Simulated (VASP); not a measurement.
# Pb (Fm-3m) in VASP: further runs, part 2 of 2

VASP 6.6.1. Earlier steps stand in the parts before.

### Step 3. Single point, PBEsol

File INCAR:

```
PREC     = Accurate       # precision mode
ENCUT    = 500            # plane-wave cutoff, eV
EDIFF    = 1E-6           # SCF threshold, eV
ISMEAR   = -1             # smearing method
SIGMA    = 0.05           # smearing width, eV
LREAL    = F              # projectors in reciprocal space
LASPH    = T              # aspherical terms in the spheres
NELM     = 120            # most SCF steps
ALGO     = Normal         # electronic algorithm
ISIF     = 2              # what is computed and relaxed
LWAVE    = F              # write WAVECAR
LCHARG   = T              # write CHGCAR
GGA      = PS             # functional
LELF     = T              # ELF
LVHAR    = T            
NBANDS   = 13             # bands
GGA_COMPAT= F
```

File KPOINTS:

```
regular mesh
0
Gamma
  15 15 15
```

File POSCAR:

```
Pb
1.0
    0.0000000000      2.2797021555      2.2797021555
    2.2797021555      0.0000000000      2.2797021555
    2.2797021555      2.2797021555      0.0000000000
Pb
1
Direct
    0.0000000000      0.0000000000      0.0000000000
```

Potentials or basis: VASP PAW PBE potentials, release 64 (Pb_d).

Run with:

```sh
cat potpaw_PBE.64/Pb_d/POTCAR > POTCAR
mpirun -np 1 vasp_std > vasp.out
```

OUTCAR:

```text
PREC = Accurate
   ENCUT = 500
   EDIFF = 1E-6
   ISMEAR = -1
   LREAL = F
   LASPH = T
   NELM = 120
   ISIF = 2
   GGA = PS

 ion  position               nearest neighbor table
   1  0.000  0.000  0.000-

  LATTYP: Found a face centered cubic cell.
 ALAT       =     4.5594043110

  Lattice vectors:

 A1 = (   0.0000000000,   2.2797021555,   2.2797021555)
 A2 = (   2.2797021555,   0.0000000000,   2.2797021555)
 A3 = (   2.2797021555,   2.2797021555,   0.0000000000)

Analysis of symmetry for initial positions (statically):
=====================================================================
 Subroutine PRICEL returns:
 Original cell was already a primitive cell.

 Routine SETGRP: Setting up the symmetry group for a
 face centered cubic supercell.

 Subroutine GETGRP returns: Found 48 space group operations
 (whereof 48 operations were pure point group operations)
 out of a pool of 48 trial point group operations.

The static configuration has the point symmetry O_h .

Analysis of symmetry for dynamics (positions and initial velocities):
=====================================================================
 Subroutine PRICEL returns:
 Original cell was already a primitive cell.

 Routine SETGRP: Setting up the symmetry group for a
 face centered cubic supercell.

 Subroutine GETGRP returns: Found 48 space group operations
 (whereof 48 operations were pure point group operations)
 out of a pool of 48 trial point group operations.

The dynamic configuration has the point symmetry O_h .

 Subroutine INISYM returns: Found 48 space group operations
 (whereof 48 operations are pure point group operations),
 and found     1 'primitive' translations

----------------------------------------------------------------------------------------

                                     Primitive cell

  volume of cell :      23.6954

  direct lattice vectors                    reciprocal lattice vectors
[... 112 lines left out ...]
   AEXX    =    0.0000 exact exchange contribution
   IVDW    =     0    specifies the selected vdW correction
   LEPSILON=     F    determine dielectric tensor
   LRPA    =     F    only Hartree local field effects (RPA)
 non-spin polarized calculation
  energy-cutoff  :      500.00
  volume of cell :       23.70
 maximum number of plane-waves:       612
   NGX = 11   NGY = 11   NGZ = 11

 number of electron      14.0000004 magnetization

 Free energy of the ion-electron system (eV)
  ---------------------------------------------------
  ext. energy  EPLUGINS =         0.00000000
  ---------------------------------------------------
  free energy    TOTEN  =        -3.69005395 eV

  energy without entropy =       -3.68686059  energy(sigma->0) =       -3.68845727

 E-fermi :  10.4480     XC(G=0): -11.5852

 val. band max:       10.3429253703   @ k =  -0.2000   0.3333   0.1333
 cond. band min:      10.4717934046   @ k =  -0.2000   0.2000   0.0667
 fundamental gap:      0.1288680343
 Fermi energy:        10.4479601468

 k-point     1 :       0.0000    0.0000    0.0000
  band No.  band energies     occupation
      1      -7.0758      2.00000
      2      -7.0758      2.00000
      3      -7.0758      2.00000
      4      -6.7830      2.00000
      5      -6.7830      2.00000
      6      -3.5054      2.00000
      7      19.6658      0.00000
      8      19.6658      0.00000
      9      19.6658      0.00000
     10      19.9984      0.00000
     11      24.6650      0.00000
     12      24.7569      0.00000
     13      24.7569      0.00000
[... 354 lines left out ...]
  band No.  band energies     occupation
      1      -7.1582      2.00000
      2      -6.9455      2.00000
      3      -6.9376      2.00000
      4      -6.8748      2.00000
      5      -6.7171      2.00000
      6      -2.5099      2.00000
      7      15.1528      0.00000
      8      16.8882      0.00000
      9      17.6370      0.00000
     10      19.6613      0.00000
     11      20.9362      0.00000
     12      26.1302      0.00000
     13      26.6300      0.00000

 [... further k-points ...]

------------------------ aborting loop because EDIFF is reached ----------------------------------------

  FORCE on cell =-STRESS in cart. coord.  units (eV):
  Direction    XX          YY          ZZ          XY          YZ          ZX
  --------------------------------------------------------------------------------------
  -------------------------------------------------------------------------------------
  Total        2.9427461      2.9427461      2.9427461      0.0000000      0.0000000      0.0000000
  in kB      198.9752468    198.9752468    198.9752468      0.0000000      0.0000000      0.0000000
  external PRESSURE =     198.9752468 kB  Pullay stress =       0.0000000 kB

 VOLUME and BASIS-vectors are now :
 -----------------------------------------------------------------------------
  energy-cutoff  :      500.00
  volume of cell :       23.70
      direct lattice vectors                 reciprocal lattice vectors
     0.000000000  2.279702155  2.279702155    -0.219326897  0.219326897  0.219326897
     2.279702155  0.000000000  2.279702155     0.219326897 -0.219326897  0.219326897
     2.279702155  2.279702155  0.000000000     0.219326897  0.219326897 -0.219326897

 POSITION                                       TOTAL-FORCE (eV/Angst)
 -----------------------------------------------------------------------------------
      0.00000      0.00000      0.00000         0.000000      0.000000      0.000000
 -----------------------------------------------------------------------------------
    total drift:                               -0.000000      0.000000      0.000000

  FREE ENERGIE OF THE ION-ELECTRON SYSTEM (eV)
  ---------------------------------------------------
  free  energy   TOTEN  =        -3.6900539525 eV

  energy  without entropy=       -3.6868605938  energy(sigma->0) =       -3.68845727
```

OSZICAR:

```text
N       E                     dE             d eps       ncg     rms          rms(c)
DAV:   1     0.104735902404E+03    0.10474E+03   -0.70453E+03  3173   0.132E+03
DAV:   2     0.928921932011E+00   -0.10381E+03   -0.10001E+03  3300   0.321E+02
DAV:   3    -0.362586544418E+01   -0.45548E+01   -0.45302E+01  3838   0.720E+01
DAV:   4    -0.371949878240E+01   -0.93633E-01   -0.93606E-01  3829   0.103E+01
DAV:   5    -0.372318434962E+01   -0.36856E-02   -0.36855E-02  4202   0.199E+00    0.937E-01
DAV:   6    -0.369843198973E+01    0.24752E-01   -0.24469E-02  4048   0.321E+00    0.436E-01
DAV:   7    -0.369069208531E+01    0.77399E-02   -0.10621E-02  4258   0.194E+00    0.957E-02
DAV:   8    -0.369005907377E+01    0.63301E-03   -0.64368E-04  4926   0.426E-01    0.843E-03
DAV:   9    -0.369005520606E+01    0.38677E-05   -0.82392E-06  3971   0.544E-02    0.502E-03
DAV:  10    -0.369005391461E+01    0.12914E-05   -0.35829E-07  2730   0.840E-03    0.215E-04
DAV:  11    -0.369005395251E+01   -0.37900E-07   -0.80469E-08  2355   0.484E-03
   1 F= -.36900540E+01 E0= -.36884573E+01  d E =-.319336E-02
```

stdout:

```text
POSCAR found type information on POSCAR Pb
 POSCAR found :  1 types and       1 ions
 scaLAPACK will be used
 -----------------------------------------------------------------------------
|                                                                             |
|                                                                             |
|     You enforced a specific xc type in the INCAR file but a different       |
|     I HOPE YOU KNOW WHAT YOU ARE DOING!                                     |
|                                                                             |
 -----------------------------------------------------------------------------

 LDA part: xc-table for (Slater+PW92), standard interpolation
 POSCAR, INCAR and KPOINTS ok, starting setup
 FFT: planning ... GRIDC
 FFT: planning ... GRID_SOFT
 FFT: planning ... GRID
 WAVECAR not read
 entering main loop
```

Wall time 16 s (1 thread of Intel Xeon 8481C, shared host); peak memory 0.16 GiB.

What came out:

```yaml
Free_energy: -3.6901 eV
Pressure: 19.9 GPa
Band_gap_on_the_k_mesh: zero (bands 7 and 8 overlap by 11.54 eV)
```

Caveat: the cell stands under pressure; the PAW data sets were made with another functional, which shifts forces and pressure a little; spin-orbit coupling is left out, which moves the levels of the heavy elements.

The gap in the log of VASP goes by the Fermi energy; the results here count the filled bands.